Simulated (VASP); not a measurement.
## TiTe: single point with PBE

TiTe:

```
Ti Te
1.0
     0.00000    3.00884    3.00884
     3.00884    0.00000    3.00884
     3.00884    3.00884    0.00000
Ti Te
1 1
Cartesian
  3.0088 3.0088 3.0088
  0.0000 0.0000 0.0000
```

```yaml
Program: VASP 6.6.1
Task: single point
Functional: PBE
Potentials_or_basis: VASP PAW PBE potentials, release 64 (Ti_sv, Te)
Cutoff: 500 eV
k_mesh: 8 × 8 × 8
Occupations: fermi-dirac, width 0.05 eV
Spin: no spin polarisation
Dipole_correction: no
Further_INCAR_settings: ALGO = Normal; EDIFF = 1e-06; NBANDS = 16
```

| Quantity | Value |
| --- | --- |
| Pressure | -9.6 GPa |
| Band gap on the k mesh | zero (bands 9 and 10 overlap by 0.79 eV) |

Levels at points of the mesh, in eV from the Fermi level:
```tsv
k point	band 5	band 6	band 7	band 8	band 9	band 10	band 11	band 12	band 13	band 14
(0.00, 0.00, 0.00)	-12.77	-1.49	-1.49	-1.49	-0.52	-0.52	-0.52	-0.36	-0.36	1.72
(0.50, 0.00, 0.00)	-11.76	-5.90	-3.28	-3.28	0.28	0.28	0.44	2.10	2.53	2.53
(0.50, 0.50, 0.00)	-11.67	-5.11	-3.02	-3.02	-1.41	0.01	0.53	0.53	0.55	1.19
```

Run time: 30 s on 1 thread of Intel Xeon 8481C (shared host), peak memory 0.18 GiB.

Caveat: the cell stands under tension; spin-orbit coupling is left out, which moves the levels of the heavy elements.
